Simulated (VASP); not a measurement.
A run of VASP 6.6.1:

File INCAR:

```
ALGO     = Normal         # electronic algorithm
EDIFF    = 1E-6           # SCF threshold, eV
ENCUT    = 520            # plane-wave cutoff, eV
GGA      = PE             # functional
ISIF     = 2              # what is computed and relaxed
ISMEAR   = -1             # smearing method
LASPH    = True           # aspherical terms in the spheres
LCHARG   = False          # write CHGCAR
LREAL    = False          # projectors in reciprocal space
LWAVE    = False          # write WAVECAR
NBANDS   = 43             # bands
NELM     = 60             # most SCF steps
PREC     = Accurate       # precision mode
SIGMA    = 0.1            # smearing width, eV
```

File KPOINTS:

```
k-points
0
Gamma
  10 10 1
```

POSCAR

```
Mo
1.0
    4.4701026757      0.0000000000      0.0000000000
   -2.2350513378      3.8712224747      0.0000000000
    0.0000000000      0.0000000000     19.6498000000
Mo
5
Direct
    0.8333333333      0.1666666667      0.4205312807
    0.1666666667      0.8333333333      0.4571710418
    0.5000000000      0.5000000000      0.4999999854
    0.8333333333      0.1666666667      0.5428289630
    0.1666666667      0.8333333333      0.5794687291
```

Potentials or basis: VASP PAW PBE potentials, release 64 (Mo_sv).

Command:

```sh
$ cat potpaw_PBE.64/Mo_sv/POTCAR > POTCAR
$ mpirun -np 1 vasp_std > vasp.out
```

Hardware: 1 thread of Intel(R) Xeon(R) Platinum 8259CL CPU @ 2.50GHz (Skylake/Cascade Lake), with other jobs on the host.

Problem. Estimate the wall time of this run.

Solution. Wall time 5.6 min on 1 thread of Intel(R) Xeon(R) Platinum 8259CL CPU @ 2.50GHz (Skylake/Cascade Lake), on a shared host, peak memory 0.49 GiB. Counts: scf iterations 25, k points 14.
